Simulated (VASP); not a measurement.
# Ca26O27 (a cell with a defect) in VASP: further runs

Runs on Ca26O27 (a cell with a defect). Level: PBE. Tasks: single point, relaxation of the atoms.

All numbers are computed with VASP 6.6.1; they aren't measurements. Logs are shortened: lines on timing, memory, paths and dates and some standing lists are left out, and cuts for length are marked.

## Step 1: The cell of the first run

The cell holds a defect, 53 atoms: a = 10.210 Å, b = 10.210 Å, c = 10.210 Å, α = 60.00°, β = 60.00°, γ = 60.00°.

## Step 2: Single point, PBE (atoms taken out, then relaxed in part)

INCAR

```
PREC = Accurate ; ENCUT = 520
EDIFF = 1E-7 ; ISMEAR = -1
SIGMA = 0.01 ; LREAL = Auto
LASPH = T ; NELM = 60
ALGO = Normal ; ISIF = 2
LWAVE = F ; LCHARG = T
GGA = PE ; LELF = T
LVHAR = T ; NBANDS = 243
NELECT = 424.0 ; LUSENCCL = F
```

KPOINTS

```
regular mesh
0
Gamma
  2 2 2
```

POSCAR

```
Ca26O27
1.0
    0.0000000000      7.2195000000      7.2195000000
    7.2195000000      0.0000000000      7.2195000000
    7.2195000000      7.2195000000      0.0000000000
Ca O
26 27
Direct
    0.0000000000      0.0000000000      0.3258179068
    0.0000000000      0.0000000000      0.6741820932
    0.0000000000      0.3258179068      0.0000000000
   -0.0013785099      0.3337928366      0.3337928366
    0.0000000000      0.3258179068      0.6741820932
    0.0000000000      0.6741820932      0.0000000000
    0.0000000000      0.6741820932      0.3258179068
    0.0013785099      0.6662071634      0.6662071634
    0.3258179068      0.0000000000      0.0000000000
    0.3337928366     -0.0013785099      0.3337928366
    0.3258179068      0.0000000000      0.6741820932
    0.3337928366      0.3337928366     -0.0013785099
    0.3337928366      0.3337928366      0.3337928366
    0.3340947904      0.3340947904      0.6659052096
    0.3258179068      0.6741820932      0.0000000000
    0.3340947904      0.6659052096      0.3340947904
    0.3340947904      0.6659052096      0.6659052096
    0.6741820932      0.0000000000      0.0000000000
    0.6741820932      0.0000000000      0.3258179068
    0.6662071634      0.0013785099      0.6662071634
    0.6741820932      0.3258179068      0.0000000000
    0.6659052096      0.3340947904      0.3340947904
    0.6659052096      0.3340947904      0.6659052096
    0.6662071634      0.6662071634      0.0013785099
    0.6659052096      0.6659052096      0.3340947904
    0.6662071634      0.6662071634      0.6662071634
    0.1667634172      0.1667634172      0.1667634172
    0.1667634172      0.1667634172      0.4997097483
    0.1788716097      0.1788716097      0.8211283903
    0.1667634172      0.4997097483      0.1667634172
    0.1659873390      0.5000000000      0.5000000000
    0.1659873390      0.5000000000      0.8340126610
    0.1788716097      0.8211283903      0.1788716097
    0.1659873390      0.8340126610      0.5000000000
    0.1788716097      0.8211283903      0.8211283903
    0.4997097483      0.1667634172      0.1667634172
    0.5000000000      0.1659873390      0.5000000000
    0.5000000000      0.1659873390      0.8340126610
    0.5000000000      0.5000000000      0.1659873390
    0.5000000000      0.5000000000      0.5000000000
    0.5000000000      0.5000000000      0.8340126610
    0.5000000000      0.8340126610      0.1659873390
    0.5000000000      0.8340126610      0.5000000000
    0.5002902517      0.8332365828      0.8332365828
    0.8211283903      0.1788716097      0.1788716097
    0.8340126610      0.1659873390      0.5000000000
    0.8211283903      0.1788716097      0.8211283903
    0.8340126610      0.5000000000      0.1659873390
    0.8340126610      0.5000000000      0.5000000000
    0.8332365828      0.5002902517      0.8332365828
    0.8211283903      0.8211283903      0.1788716097
    0.8332365828      0.8332365828      0.5002902517
    0.8332365828      0.8332365828      0.8332365828
```

Potentials or basis: VASP PAW PBE potentials, release 64 (Ca_sv, O).

The run is started by

```console
$ cat potpaw_PBE.64/Ca_sv/POTCAR potpaw_PBE.64/O/POTCAR > POTCAR
$ mpirun -np 1 vasp_std > vasp.out
```

OUTCAR:

```text
PREC = Accurate
   ENCUT = 520
   EDIFF = 1E-7
   ISMEAR = -1
   LREAL = Auto
   LASPH = T
   NELM = 60
   ISIF = 2
   GGA = PE
   NELECT = 424.0

 ion  position               nearest neighbor table
   1  0.000  0.000  0.326-  33 2.36  45 2.36  27 2.41  52 2.41  46 2.46  34 2.46
   2  0.000  0.000  0.674-  35 2.36  47 2.36  53 2.41  28 2.41  34 2.46  46 2.46
   3  0.000  0.326  0.000-  29 2.36  45 2.36  27 2.41  50 2.41  48 2.46  32 2.46
   4  0.999  0.334  0.334-  46 2.40  48 2.40  49 2.40  27 2.41  30 2.41  28 2.41
   5  0.000  0.326  0.674-  29 2.36  47 2.36  28 2.41  50 2.41  49 2.46  31 2.46
   6  0.000  0.674  0.000-  35 2.36  51 2.36  53 2.41  30 2.41  32 2.46  48 2.46
[... 30 lines left out ...]
  37  0.500  0.166  0.500-  13 2.40  20 2.40  14 2.41  22 2.41  11 2.46  19 2.46
  38  0.500  0.166  0.834-  12 2.40  20 2.40  14 2.41  23 2.41   9 2.46  18 2.46
  39  0.500  0.500  0.166-  13 2.40  24 2.40  22 2.41  16 2.41  15 2.46  21 2.46
  40  0.500  0.500  0.500-  14 2.40  16 2.40  17 2.40  22 2.40  23 2.40  25 2.40
  41  0.500  0.500  0.834-  26 2.40  12 2.40  23 2.41  17 2.41  15 2.46  21 2.46
  42  0.500  0.834  0.166-  10 2.40  24 2.40  16 2.41  25 2.41   9 2.46  18 2.46
  43  0.500  0.834  0.500-  26 2.40  10 2.40  25 2.41  17 2.41  11 2.46  19 2.46
  44  0.500  0.833  0.833-   9 2.41  11 2.41  15 2.41  26 2.41  24 2.41  20 2.41
  45  0.821  0.179  0.179-  22 2.24   3 2.36  19 2.36  21 2.36   1 2.36
  46  0.834  0.166  0.500-   4 2.40  20 2.40  22 2.41  23 2.41   1 2.46   2 2.46
  47  0.821  0.179  0.821-  23 2.24   5 2.36  18 2.36  21 2.36   2 2.36
  48  0.834  0.500  0.166-   4 2.40  24 2.40  22 2.41  25 2.41   6 2.46   3 2.46
  49  0.834  0.500  0.500-  26 2.40   4 2.40  25 2.41  23 2.41   7 2.46   5 2.46
  50  0.833  0.500  0.833-   3 2.41   5 2.41  21 2.41  26 2.41  24 2.41   8 2.41
  51  0.821  0.821  0.179-  25 2.24   7 2.36  18 2.36  19 2.36   6 2.36
  52  0.833  0.833  0.500-   1 2.41   7 2.41  19 2.41  26 2.41  20 2.41   8 2.41
  53  0.833  0.833  0.833-   6 2.41  18 2.41   2 2.41   8 2.41  20 2.41  24 2.41

  LATTYP: Found a face centered cubic cell.
 ALAT       =    14.4390000000

  Lattice vectors:

 A1 = (   0.0000000000,   7.2195000000,   7.2195000000)
 A2 = (   7.2195000000,   0.0000000000,   7.2195000000)
 A3 = (   7.2195000000,   7.2195000000,   0.0000000000)

Analysis of symmetry for initial positions (statically):
=====================================================================
 Subroutine PRICEL returns:
 Original cell was already a primitive cell.

 Routine SETGRP: Setting up the symmetry group for a
 face centered cubic supercell.

 Subroutine GETGRP returns: Found 48 space group operations
 (whereof 48 operations were pure point group operations)
 out of a pool of 48 trial point group operations.

The static configuration has the point symmetry O_h .

Analysis of symmetry for dynamics (positions and initial velocities):
=====================================================================
 Subroutine PRICEL returns:
 Original cell was already a primitive cell.

 Routine SETGRP: Setting up the symmetry group for a
 face centered cubic supercell.

 Subroutine GETGRP returns: Found 48 space group operations
 (whereof 48 operations were pure point group operations)
 out of a pool of 48 trial point group operations.

The dynamic configuration has the point symmetry O_h .

 Subroutine INISYM returns: Found 48 space group operations
 (whereof 48 operations are pure point group operations),
 and found     1 'primitive' translations

----------------------------------------------------------------------------------------

                                     Primitive cell

  volume of cell :     752.5777

  direct lattice vectors                    reciprocal lattice vectors
     0.000000000  7.219500000  7.219500000    -0.069256874  0.069256874  0.069256874
     7.219500000  0.000000000  7.219500000     0.069256874 -0.069256874  0.069256874
     7.219500000  7.219500000  0.000000000     0.069256874  0.069256874 -0.069256874

  length of vectors
    10.209914814 10.209914814 10.209914814     0.119956424  0.119956424  0.119956424

  position of ions in fractional coordinates (direct lattice)
     0.000000000  0.000000000  0.325817907
     0.000000000  0.000000000  0.674182093
     0.000000000  0.325817907  0.000000000
     0.998621490  0.333792837  0.333792837
     0.000000000  0.325817907  0.674182093
     0.000000000  0.674182093  0.000000000
[... 45 lines left out ...]
     0.833236583  0.833236583  0.500290252
     0.833236583  0.833236583  0.833236583

  ion indices of the primitive-cell ions
   primitive index   ion index
                 1           1
                 2           2
                 3           3
                 4           4
                 5           5
                 6           6
[... 45 lines left out ...]
                52          52
                53          53

----------------------------------------------------------------------------------------

 KPOINTS: regular mesh

Automatic generation of k-mesh.
 Grid dimensions read from file:
 generate k-points for:    2    2    2

 Generating k-lattice:

  Cartesian coordinates                     Fractional coordinates (reciprocal lattice)
    -0.034628437  0.034628437  0.034628437     0.500000000  0.000000000  0.000000000
     0.034628437 -0.034628437  0.034628437     0.000000000  0.500000000  0.000000000
     0.034628437  0.034628437 -0.034628437     0.000000000  0.000000000  0.500000000

  Length of vectors
     0.059978212  0.059978212  0.059978212

  Shift w.r.t. Gamma in fractional coordinates (k-lattice)
     0.000000000  0.000000000  0.000000000

 Subroutine IBZKPT returns following result:
 ===========================================

 Found      3 irreducible k-points:

 Following reciprocal coordinates:
            Coordinates               Weight
  0.000000  0.000000  0.000000      1.000000
  0.500000  0.000000  0.000000      4.000000
  0.500000  0.500000  0.000000      3.000000
   k-points           NKPTS =      3   k-points in BZ     NKDIM =      3   number of bands    NBANDS=    243
   number of dos      NEDOS =    301   number of ions     NIONS =     53
   total plane-waves  NPLWV = 512000
   dimension x,y,z NGX =    80 NGY =   80 NGZ =   80
   dimension x,y,z NGXF=   160 NGYF=  160 NGZF=  160
   ions per type =              26  27
   NGX,Y,Z   is equivalent  to a cutoff of  13.03, 13.03, 13.03 a.u.
   NGXF,Y,Z  is equivalent  to a cutoff of  26.05, 26.05, 26.05 a.u.
 SYSTEM =  unknown system
   PREC   = accura    normal or accurate (medium, high low for compatibility)
   ISTART =      0    job   : 0-new  1-cont  2-samecut
   ICHARG =      2    charge: 1-file 2-atom 10-const
   ISPIN  =      1    spin polarized calculation?
   LNONCOLLINEAR =      F non collinear calculations
   LSORBIT =      F    spin-orbit coupling
   LASPH  =      T    aspherical Exc in radial PAW
   ENCUT  =  520.0 eV  38.22 Ry    6.18 a.u.  18.98 18.98 18.98*2*pi/ulx,y,z
   NELM   =     60;   NELMIN=  2; NELMDL= -5     # of ELM steps
   EDIFF  = 0.1E-06   stopping-criterion for ELM
   LREAL  =      T    real-space projection
   EDIFFG = 0.1E-05   stopping-criterion for IOM
   NSW    =      0    number of steps for IOM
   IBRION =     -1    ionic relax: 0-MD 1-quasi-New 2-CG
   NFREE  =      0    steps in history (QN), initial steepest desc. (CG)
   ISIF   =      2    stress and relaxation
   ISYM   =      2    0-nonsym 1-usesym 2-fastsym
   POTIM  = 0.5000    time-step for ionic-motion
   TEBEG  =    0.0;   TEEND  =   0.0 temperature during run
   PSTRESS=    0.0 pullay stress
   NELECT =     424.0000    total number of electrons
   NUPDOWN=      -1.0000    fix difference up-down
   EMIN   =  10.00;   EMAX   =-10.00  energy-range for DOS
   EFERMI =   0.00;   METHOD = LEGACY
   ISMEAR =    -1;   SIGMA  =   0.01  broadening in eV -4-tet -1-fermi 0-gaus
   EFERMI_NEDOS =   21; number of points for ismear=-14 and -15
   IALGO  =     38    algorithm
   IMIX   =      4    mixing-type and parameters
     AMIX     =   0.40;   BMIX     =  1.00
     AMIX_MAG =   1.60;   BMIX_MAG =  1.00
  volume/ion in A,a.u.               =      14.20        95.82
  Fermi-wavevector in a.u.,A,eV,Ry     =   1.352113  2.555123 24.874302  1.828210
  Thomas-Fermi vector in A             =   2.479479
   LORBIT       =      0    0 simple, 1 ext, 2 COOP (PROOUT), +10 PAW based schemes
   GGA     = PE    functional components
   LHFCALC =     F    Hartree Fock is set to
   AEXX    =    0.0000 exact exchange contribution
   IVDW    =     0    specifies the selected vdW correction
   LEPSILON=     F    determine dielectric tensor
   LRPA    =     F    only Hartree local field effects (RPA)
 non-spin polarized calculation
  energy-cutoff  :      520.00
  volume of cell :      752.58
 maximum number of plane-waves:     20276
 NGX is ok and might be reduce to    80

 number of electron     424.0000000 magnetization

 Free energy of the ion-electron system (eV)
  ---------------------------------------------------
  ext. energy  EPLUGINS =         0.00000000
  ---------------------------------------------------
  free energy    TOTEN  =      -331.49088618 eV

  energy without entropy =     -331.49088618  energy(sigma->0) =     -331.49088618

 E-fermi :   2.5065     XC(G=0): -10.3396

 val. band max:        2.1692270281   @ k =   0.5000   0.0000   0.0000
 cond. band min:       5.8597964982   @ k =   0.5000   0.5000   0.0000
 fundamental gap:      3.6905694701
 Fermi energy:         2.5064911481

 k-point     1 :       0.0000    0.0000    0.0000
  band No.  band energies     occupation
      1     -35.6926      2.00000
      2     -35.6768      2.00000
      3     -35.6497      2.00000
      4     -35.6497      2.00000
      5     -35.6497      2.00000
      6     -35.6476      2.00000
[... 670 lines left out ...]
    223       7.6173      0.00000
    224       7.6173      0.00000
 [bands above 224 left out]

------------------------ aborting loop because EDIFF is reached ----------------------------------------

  FORCE on cell =-STRESS in cart. coord.  units (eV):
  Direction    XX          YY          ZZ          XY          YZ          ZX
  --------------------------------------------------------------------------------------
  -------------------------------------------------------------------------------------
  Total       19.4004095     19.4004095     19.4004095     -0.0000000      0.0000000     -0.0000000
  in kB       41.3019086     41.3019086     41.3019086     -0.0000000      0.0000000     -0.0000000
  external PRESSURE =      41.3019086 kB  Pullay stress =       0.0000000 kB

 VOLUME and BASIS-vectors are now :
 -----------------------------------------------------------------------------
  energy-cutoff  :      520.00
  volume of cell :      752.58
      direct lattice vectors                 reciprocal lattice vectors
     0.000000000  7.219500000  7.219500000    -0.069256874  0.069256874  0.069256874
     7.219500000  0.000000000  7.219500000     0.069256874 -0.069256874  0.069256874
     7.219500000  7.219500000  0.000000000     0.069256874  0.069256874 -0.069256874

 POSITION                                       TOTAL-FORCE (eV/Angst)
 -----------------------------------------------------------------------------------
      2.35224      2.35224      0.00000        -0.000557     -0.000557     -0.000000
      4.86726      4.86726      0.00000         0.000557      0.000557     -0.000000
      2.35224      0.00000      2.35224        -0.000557      0.000000     -0.000557
      4.81963      9.61937      9.61937         0.005992     -0.005992     -0.005992
      7.21950      4.86726      2.35224        -0.000000      0.000557     -0.000557
      4.86726      0.00000      4.86726         0.000557      0.000000      0.000557
[... 45 lines left out ...]
      9.62740      9.62740     12.03110        -0.001478     -0.001478      0.001478
     12.03110     12.03110     12.03110         0.001478      0.001478      0.001478
 -----------------------------------------------------------------------------------
    total drift:                               -0.000000     -0.000000     -0.000000

  FREE ENERGIE OF THE ION-ELECTRON SYSTEM (eV)
  ---------------------------------------------------
  free  energy   TOTEN  =      -331.4908861805 eV

  energy  without entropy=     -331.4908861805  energy(sigma->0) =     -331.49088618
```

Wall time 3 min (1 × NVIDIA H100 80GB with 1 thread of AMD EPYC 7R13 (Zen 3), shared host); peak memory 2 GiB.

Results:

| Property | Result |
| --- | --- |
| Free energy | -331.4909 eV |
| Largest force | 0.031 eV/Å |

Forces on the atoms (eV/Å):
```
Ca  -0.001 -0.001  0.000
Ca   0.001  0.001  0.000
Ca  -0.001  0.000 -0.001
Ca   0.006 -0.006 -0.006
Ca   0.000  0.001 -0.001
Ca   0.001  0.000  0.001
Ca   0.000 -0.001  0.001
Ca  -0.006  0.006  0.006
Ca   0.000 -0.001 -0.001
Ca  -0.006  0.006 -0.006
Ca   0.001  0.000 -0.001
Ca  -0.006 -0.006  0.006
Ca   0.006  0.006  0.006
Ca   0.000  0.000  0.026
Ca   0.001 -0.001  0.000
Ca   0.000  0.026  0.000
Ca  -0.026  0.000  0.000
Ca   0.000  0.001  0.001
Ca  -0.001  0.000  0.001
Ca   0.006 -0.006  0.006
Ca  -0.001  0.001  0.000
Ca   0.026  0.000  0.000
Ca   0.000 -0.026  0.000
Ca   0.006  0.006 -0.006
Ca   0.000  0.000 -0.026
Ca  -0.006 -0.006 -0.006
O   -0.001 -0.001 -0.001
O    0.001  0.001 -0.001
O    0.000  0.000 -0.031
O    0.001 -0.001  0.001
O    0.000 -0.004 -0.004
O    0.004  0.000 -0.004
O    0.000 -0.031  0.000
O    0.004 -0.004  0.000
O    0.031  0.000  0.000
O   -0.001  0.001  0.001
O   -0.004  0.000 -0.004
O    0.000  0.004 -0.004
O   -0.004 -0.004  0.000
O    0.000  0.000  0.000
O    0.004  0.004  0.000
O    0.000 -0.004  0.004
O    0.004  0.000  0.004
O    0.001 -0.001 -0.001
O   -0.031  0.000  0.000
O   -0.004  0.004  0.000
O    0.000  0.031  0.000
O   -0.004  0.000  0.004
O    0.000  0.004  0.004
O   -0.001  0.001 -0.001
O    0.000  0.000  0.031
O   -0.001 -0.001  0.001
O    0.001  0.001  0.001
```

Caveat: the cell carries a net charge on a neutralising background, which shifts energy and pressure; the cell differs from its parent crystal (atoms taken out, then relaxed in part); the cell is charged against a uniform background, so pressure and absolute levels hang on convention.

[end of part 1 of 2]
